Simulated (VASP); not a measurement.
The system is Cd2SeO.

```xyz
4
Lattice="4.0169 0.0000 0.0000 0.0000 4.0169 0.0000 0.0000 0.0000 5.3611" Properties=species:S:1:pos:R:3 pbc="T T T"
O     0.0000    0.0000    0.0000
Cd    0.0000    2.0085    4.3563
Cd    2.0085    0.0000    1.0048
Se    2.0085    2.0085    2.6805
```

Base run:

| Quantity | Value |
| --- | --- |
| Program | VASP 6.6.1 |
| Functional | PBE |
| Potentials or basis | VASP PAW PBE potentials, release 64 (O, Cd, Se) |
| Cutoff | 600 eV |
| k mesh | 4 × 4 × 4, shifted |
| Occupations | fermi-dirac, width 0.02 eV |
| Spin | no spin polarisation |

Its results: band gap on the k mesh 1.32 eV; pressure 2.8 GPa; largest force 0.138 eV/Å.

Q: The run is repeated on the same cell with these changes: k mesh from 4 × 4 × 4, shifted to 4 × 4 × 4, through Γ. What comes out?

A: Band gap on the k mesh zero (filled and empty bands touch); pressure 3.0 GPa; largest force 0.109 eV/Å.

Caveats: some runs use coarse meshes; a shifted mesh leaves out Γ, where band edges can lie (at least some runs); semilocal functionals underestimate gaps, and a narrow one can read as zero (at least some runs).

A k mesh can miss the band edges.

Timing: of two timed runs behind this (PBE single point; inputs of 4 atoms), the shorter needed 20 s of wall time and the longer 24 s, on one MPI rank of Intel Xeon (Emerald Rapids) or Intel Xeon 8481C. Launch command: `mpirun -np 1 vasp_std > vasp.out`. The hosts were shared with other jobs, which can slow a run.
